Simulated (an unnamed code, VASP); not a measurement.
## In3PdC: VASP beside the unnamed code

```
In Pd C
1.0
     5.08191    0.00000    0.00000
     0.00000    5.08191    0.00000
     0.00000    0.00000    5.08191
In Pd C
3 1 1
Direct
  0.50000 0.00000 0.00000
  0.00000 0.50000 0.00000
  0.00000 0.00000 0.50000
  0.00000 0.00000 0.00000
  0.50000 0.50000 0.50000
```

Change from the starting cell: species swapped into the BaTiO3 type (Pm-3m, No. 221).

Alike in both runs: task relaxation of cell and atoms; functional PBE; k mesh 8 × 8 × 8; occupations gaussian, width 0.1 eV; no spin polarisation.

|  | VASP | unnamed code |
| --- | --- | --- |
| version | VASP 6.6.1 | unnamed code |
| potentials or method | VASP PAW PBE potentials, release 64 (In_d, Pd, C) | scalar-relativistic, plane waves, PAW |
| plane-wave cutoff (eV) | 600 | 420 |
| valence electrons in the cell | 53 | 61 |

|  | VASP | unnamed code | unnamed code less VASP |
| --- | --- | --- | --- |
| gap on the k mesh at the Fermi level, each at its own relaxed structure (eV) | none | none | - |
| relaxed volume (Å³/atom) | 26.48 | 26.48 | +0.001 |
| relaxed length of the cell vector where the two differ most in proportion (Å) | 5.097 | 5.097 | +0.0001 |

A gap of «none» marks a metal or a gap that the smearing closes. VASP's potentials hold 53 valence electrons a cell and the unnamed code's 61, so a difference there can come from the potentials and not from the codes.

Time and hardware:

- unnamed code: 68 s of wall time on 1 thread of an Arm Neoverse N1, started by `dft run input.yaml --threads 1 --pin off --max-ram 2048MiB --backend cpu --events-out ev --progress --plain --runs-dir out`.

Each run was timed once on a host shared with other jobs, which can slow it. The unnamed code's time covers its whole relaxation, of 4 steps. The unnamed code was a development build. These times show the scale of the cost.
